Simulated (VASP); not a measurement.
# Li4Zr3O (P3m1) in VASP: a series of runs

The runs below take Li4Zr3O through relaxation of cell and atoms, single point, with PBE.

Program: VASP 6.6.1. These are calculated values, not measurements. Logs are shortened: lines on timing, memory, paths and dates and some standing lists are left out, and cuts for length are marked.

## Step 1: The cell of the first run

The structure is trigonal, space group P3m1 (No. 156). The conventional cell has a = 3.055 Å, b = 3.055 Å, c = 16.706 Å, α = 90.00°, β = 90.00°, γ = 120.00°. Li (site symmetry 3m) has 3 Zr at 2.93 Å and 9 Li at 2.94 to 3.05 Å and 1 O at 3.56 Å within 3.9 Å. Within 3.9 Å of Li (site symmetry 3m) lie 9 Li at 2.94 to 3.05 Å and 3 Zr at 2.98 Å. Within 3.9 Å of Li (site symmetry 3m) lie 12 Li at 2.94 to 3.05 Å. Li (site symmetry 3m) has 12 Li at 2.94 to 3.05 Å within 3.9 Å. Zr (site symmetry 3m) has 3 O at 2.14 Å within 2.8 Å. Within 2.8 Å of Zr (site symmetry 3m) lie 3 O at 2.15 Å. Zr (site symmetry 3m) has 3 Li at 2.98 Å and 9 Zr at 3.01 to 3.05 Å within 3.9 Å. O (site symmetry 3m) has 6 Zr at 2.14 to 2.15 Å within 2.8 Å.

## Step 2: Relaxation of cell and atoms, PBE

Input file INCAR:

```
  PREC = Accurate
  ENCUT = 1340
  EDIFF = 1E-7
  ISMEAR = 0
  SIGMA = 0.2
  LREAL = False
  LASPH = True
  NELM = 120
  ALGO = Normal
  ISIF = 3
  LWAVE = False
  LCHARG = False
  GGA = PE
  IBRION = 2
  NSW = 36
  EDIFFG = -0.08
  GGA_COMPAT = False
  NELMIN = 4
```

Input file KPOINTS:

```
regular mesh
0
Gamma
  6 6 1
```

Input file POSCAR:

```
Li4Zr3O
1.0
    3.0547219700      0.0000000000      0.0000000000
   -1.5273609900      2.6454668300      0.0000000000
    0.0000000000      0.0000000000     16.7055107900
Li Zr O
4 3 1
Direct
    0.0000000000      0.0000000000      0.8600000000
    0.6666666700      0.3333333300      0.4370000000
    0.3333333300      0.6666666700      0.5780000000
    0.6666666700      0.3333333300      0.7190000000
    0.3333333300      0.6666666700      0.0000000000
    0.6666666700      0.3333333300      0.1470000000
    0.3333333300      0.6666666700      0.2930000000
    0.0000000000      0.0000000000      0.0730000000
```

Potentials or basis: VASP PAW PBE potentials, release 64 (Li_sv, Zr_sv, O_h).

On the command line:

```bash
> cat potpaw_PBE.64/Li_sv/POTCAR potpaw_PBE.64/Zr_sv/POTCAR potpaw_PBE.64/O_h/POTCAR > POTCAR
> mpirun -np 1 vasp_std > vasp.out
```

OUTCAR:

```text
PREC = Accurate
   ENCUT = 1340
   EDIFF = 1E-7
   ISMEAR = 0
   LREAL = False
   LASPH = True
   NELM = 120
   ISIF = 3
   GGA = PE
   IBRION = 2
   NSW = 36
   EDIFFG = -0.08
   NELMIN = 4

 ion  position               nearest neighbor table
   1  0.000  0.000  0.860-   5 2.93   5 2.93   5 2.93
   2  0.667  0.333  0.437-   7 2.98   7 2.98   7 2.98
   3  0.333  0.667  0.578-
   4  0.667  0.333  0.719-
   5  0.333  0.667  0.000-   8 2.14   8 2.14   8 2.14   1 2.93   1 2.93   1 2.93   6 3.02   6 3.02
                             6 3.02
   6  0.667  0.333  0.147-   8 2.15   8 2.15   8 2.15   7 3.01   7 3.01   7 3.01   5 3.02   5 3.02
                             5 3.02
   7  0.333  0.667  0.293-   2 2.98   2 2.98   2 2.98   6 3.01   6 3.01   6 3.01
   8  0.000  0.000  0.073-   5 2.14   5 2.14   5 2.14   6 2.15   6 2.15   6 2.15

  LATTYP: Found a hexagonal cell.
 ALAT       =     3.0547219700
 C/A-ratio  =     5.4687500054

  Lattice vectors:

 A1 = (   3.0547219700,   0.0000000000,   0.0000000000)
 A2 = (  -1.5273609900,   2.6454668300,   0.0000000000)
 A3 = (   0.0000000000,   0.0000000000,  16.7055107900)

Analysis of symmetry for initial positions (statically):
=====================================================================
 Subroutine PRICEL returns:
 Original cell was already a primitive cell.

 Routine SETGRP: Setting up the symmetry group for a
 hexagonal supercell.

 Subroutine GETGRP returns: Found  6 space group operations
 (whereof  6 operations were pure point group operations)
 out of a pool of 24 trial point group operations.

The static configuration has the point symmetry C_3v.

Analysis of symmetry for dynamics (positions and initial velocities):
=====================================================================
 Subroutine PRICEL returns:
 Original cell was already a primitive cell.

 Routine SETGRP: Setting up the symmetry group for a
 hexagonal supercell.

 Subroutine GETGRP returns: Found  6 space group operations
 (whereof  6 operations were pure point group operations)
 out of a pool of 24 trial point group operations.

The dynamic configuration has the point symmetry C_3v.

 Subroutine INISYM returns: Found  6 space group operations
 (whereof  6 operations are pure point group operations),
 and found     1 'primitive' translations

----------------------------------------------------------------------------------------

                                     Primitive cell

  volume of cell :     135.0000

  direct lattice vectors                    reciprocal lattice vectors
[... 71 lines left out ...]
 SYSTEM =  unknown system
   PREC   = accura    normal or accurate (medium, high low for compatibility)
   ISTART =      0    job   : 0-new  1-cont  2-samecut
   ICHARG =      2    charge: 1-file 2-atom 10-const
   ISPIN  =      1    spin polarized calculation?
   LNONCOLLINEAR =      F non collinear calculations
   LSORBIT =      F    spin-orbit coupling
   LASPH  =      T    aspherical Exc in radial PAW
   ENCUT  = 1340.0 eV  98.49 Ry    9.92 a.u.   9.12  9.12 49.86*2*pi/ulx,y,z
   NELM   =    120;   NELMIN=  4; NELMDL= -5     # of ELM steps
   EDIFF  = 0.1E-06   stopping-criterion for ELM
   LREAL  =      F    real-space projection
   EDIFFG = -.8E-01   stopping-criterion for IOM
   NSW    =     36    number of steps for IOM
   IBRION =      2    ionic relax: 0-MD 1-quasi-New 2-CG
   NFREE  =      1    steps in history (QN), initial steepest desc. (CG)
   ISIF   =      3    stress and relaxation
   ISYM   =      2    0-nonsym 1-usesym 2-fastsym
   POTIM  = 0.5000    time-step for ionic-motion
   TEBEG  =    0.0;   TEEND  =   0.0 temperature during run
   PSTRESS=    0.0 pullay stress
   NELECT =      54.0000    total number of electrons
   NUPDOWN=      -1.0000    fix difference up-down
   EMIN   =  10.00;   EMAX   =-10.00  energy-range for DOS
   EFERMI =   0.00;   METHOD = LEGACY
   ISMEAR =     0;   SIGMA  =   0.20  broadening in eV -4-tet -1-fermi 0-gaus
   EFERMI_NEDOS =   21; number of points for ismear=-14 and -15
   IALGO  =     38    algorithm
   IMIX   =      4    mixing-type and parameters
     AMIX     =   0.40;   BMIX     =  1.00
     AMIX_MAG =   1.60;   BMIX_MAG =  1.00
  volume/ion in A,a.u.               =      16.87       113.88
  Fermi-wavevector in a.u.,A,eV,Ry     =   1.206225  2.279434 19.796173  1.454978
  Thomas-Fermi vector in A             =   2.341898
   LORBIT       =      0    0 simple, 1 ext, 2 COOP (PROOUT), +10 PAW based schemes
   GGA     = PE    functional components
   LHFCALC =     F    Hartree Fock is set to
   AEXX    =    0.0000 exact exchange contribution
   IVDW    =     0    specifies the selected vdW correction
   LEPSILON=     F    determine dielectric tensor
   LRPA    =     F    only Hartree local field effects (RPA)
 conjugate gradient relaxation of ions
 non-spin polarized calculation
 Gauss-broadening in eV      SIGMA  =   0.20
  energy-cutoff  :     1340.00
  volume of cell :      135.00
 maximum number of plane-waves:     15066
   NGX = 19   NGY = 19   NGZ = 99

--------------------------------------- Ionic step        1  -------------------------------------------

 number of electron      54.0000003 magnetization

 Free energy of the ion-electron system (eV)
  ---------------------------------------------------
  ext. energy  EPLUGINS =         0.00000000
  ---------------------------------------------------
  free energy    TOTEN  =       -41.35068034 eV

  energy without entropy =      -41.25798996  energy(sigma->0) =      -41.30433515

------------------------ aborting loop because EDIFF is reached ----------------------------------------

  FORCE on cell =-STRESS in cart. coord.  units (eV):
  Direction    XX          YY          ZZ          XY          YZ          ZX
  --------------------------------------------------------------------------------------
  -------------------------------------------------------------------------------------
  Total       14.0400706     14.0400707     13.5688841     -0.0000000     -0.0000000     -0.0000000
  in kB      166.6272806    166.6272809    161.0352484     -0.0000003     -0.0000000     -0.0000000
  external PRESSURE =     164.7632700 kB  Pullay stress =       0.0000000 kB
[... 281 lines left out ...]
--------------------------------------- Ionic step        8  -------------------------------------------

 number of electron      54.0000003 magnetization

 Free energy of the ion-electron system (eV)
  ---------------------------------------------------
  ext. energy  EPLUGINS =         0.00000000
  ---------------------------------------------------
  free energy    TOTEN  =       -42.52346979 eV

  energy without entropy =      -42.40734970  energy(sigma->0) =      -42.46540975

 E-fermi :   4.5250     XC(G=0):  -8.9556

 val. band max:        4.4883012908   @ k =   0.3333   0.3333   0.0000
 cond. band min:       4.5599255032   @ k =   0.3333   0.3333   0.0000
 fundamental gap:      0.0716242124
 Fermi energy:         4.5249879185

 k-point     1 :       0.0000    0.0000    0.0000
  band No.  band energies     occupation
      1     -44.6846      2.00000
      2     -44.5822      2.00000
      3     -44.1645      2.00000
      4     -42.0870      2.00000
      5     -42.0794      2.00000
      6     -41.7389      2.00000
[... 269 lines left out ...]
  FREE ENERGIE OF THE ION-ELECTRON SYSTEM (eV)
  ---------------------------------------------------
  free  energy   TOTEN  =       -42.5234697922 eV

  energy  without entropy=      -42.4073497049  energy(sigma->0) =      -42.46540975

 reached required accuracy - stopping structural energy minimisation
```

Run time: 26 min. Hardware: 1 thread of Intel Xeon Platinum 8259CL at 2.50GHz (Skylake/Cascade Lake), shared host; peak memory 0.69 GiB.

Results:

```yaml
Free_energy: -42.5235 eV
Relaxed_volume: 19.94 Å³/atom
Relaxed_cell: a = 3.213 Å, b = 3.213 Å, c = 17.848 Å, α = 90.00°, β = 90.00°, γ = 120.00°
Space_group_after_relaxing_to_0.1_Å: P3m1 (No. 156)
Energy_gained_by_relaxing: 146.6 meV/atom
Ionic_steps: 8
Pressure_after_relaxing: -0.1 GPa
Largest_force_after_relaxing: 0.057 eV/Å
Band_gap_on_the_k_mesh: zero (bands 27 and 28 overlap by 0.37 eV)
```

Forces in eV/Å, atoms in the order of the input:
```
Li   0.000  0.000 -0.014
Li   0.000  0.000  0.030
Li   0.000  0.000  0.056
Li   0.000  0.000 -0.057
Zr   0.000  0.000 -0.018
Zr   0.000  0.000  0.019
Zr   0.000  0.000 -0.045
O    0.000  0.000  0.030
```

Step by step:
| step | energy change (eV) | largest force (eV/Å) | pressure (GPa) | volume (Å³) |
| --- | --- | --- | --- | --- |
| 1 | 0.0000 | 2.5922 | 16.48 | 135.00 |
| 2 | -0.8578 | 1.0571 | -5.17 | 171.82 |
| 3 | -1.1425 | 0.2880 | 0.13 | 157.55 |
| 4 | -1.1422 | 0.2913 | 0.36 | 157.08 |
| 5 | -1.1552 | 0.2119 | 0.27 | 157.62 |
| 6 | -1.1698 | 0.1291 | 0.09 | 158.87 |
| 7 | -1.1703 | 0.1227 | 0.07 | 159.12 |
| 8 | -1.1728 | 0.0572 | -0.10 | 159.52 |

Final structure:
```
Li Zr O
1.0
     3.21254    0.00000    0.00000
    -1.60627    2.78214    0.00000
     0.00000    0.00000   17.84841
Li Zr O
4 3 1
Cartesian
  0.0000 0.0000 15.2818
  1.6063 0.9274 7.8525
  0.0000 1.8548 10.3325
  1.6063 0.9274 12.8197
  0.0000 1.8548 17.8033
  1.6063 0.9274 2.6560
  0.0000 1.8548 5.2187
  -1.6063 2.7821 1.3388
```

Caveat: the k points lie up to 0.38 Å⁻¹ apart in the final cell; the volume moved by over 15 % at a fixed basis, so the end points are rough; the relaxation stopped at a loose force limit of 0.08 eV/Å, so its end isn't a converged minimum.

## Step 3: Single point, PBE

This run uses another cell than the first one, of 19.63 Å³/atom.

Input file INCAR:

```
SYSTEM = Li4Zr3O
PREC = Accurate
ENCUT = 750
EDIFF = 1E-6
ISMEAR = 0
SIGMA = 0.1
LREAL = .False.
LASPH = .True.
NELM = 120
ALGO = Normal
ISIF = 2
LWAVE = .False.
LCHARG = .False.
GGA = PE
NBANDS = 37
GGA_COMPAT = .False.
```

Input file KPOINTS:

```
Automatic mesh
0
Gamma
  6 6 1
  0 0 0
```

Input file POSCAR:

```
Li4Zr3O
1.0
    3.2122178987      0.0000000000      0.0000000000
   -1.6061089494      2.7818623028      0.0000000000
    0.0000000000      0.0000000000     17.5746020834
Li Zr O
4 3 1
Direct
    0.0000000000      0.0000000000      0.8522191167
    0.6666666667      0.3333333333      0.4437618732
    0.3333333333      0.6666666667      0.5832255823
    0.6666666667      0.3333333333      0.7153589244
    0.3333333333      0.6666666667      0.9955763498
    0.6666666667      0.3333333333      0.1484456937
    0.3333333333      0.6666666667      0.2941523104
    0.0000000000      0.0000000000      0.0742601495
```

Potentials or basis: VASP PAW PBE potentials, release 64 (Li_sv, Zr_sv, O).

On the command line:

```bash
> cat potpaw_PBE.64/Li_sv/POTCAR potpaw_PBE.64/Zr_sv/POTCAR potpaw_PBE.64/O/POTCAR > POTCAR
> mpirun -np 1 vasp_std > vasp.out
```

Wall time 95 s (1 thread of Intel Xeon 8481C, shared host); peak memory 0.4 GiB.

It converged, with:

```yaml
Free_energy: -42.4873 eV
Pressure: 0.2 GPa
Largest_force: 0.084 eV/Å
Band_gap_on_the_k_mesh: zero (bands 27 and 28 overlap by 0.33 eV)
```

Forces in eV/Å, atoms in the order of the input:
```
Li   0.000  0.000  0.010
Li   0.000  0.000  0.029
Li   0.000  0.000 -0.001
Li   0.000  0.000 -0.007
Zr   0.000  0.000  0.011
Zr   0.000  0.000  0.084
Zr   0.000  0.000 -0.058
O    0.000  0.000 -0.067
```

Stress tensor (GPa, compression positive):
```
0.23 0.00 0.00
0.00 0.23 0.00
0.00 0.00 0.01
```

Levels at points of the mesh, in eV from the Fermi level:
```
           k point  band 24  band 25  band 26  band 27  band 28  band 29  band 30  band 31
(0.00, 0.00, 0.00)    -2.10    -1.56    -0.86    -0.33     0.41     0.62     0.62     0.76
(0.50, 0.00, 0.00)    -0.62    -0.36     0.07     0.15     0.67     0.77     1.03     1.38
```

Caveat: the k points lie up to 0.38 Å⁻¹ apart.

The gap in the log of VASP goes by the Fermi energy; the results here count the filled bands.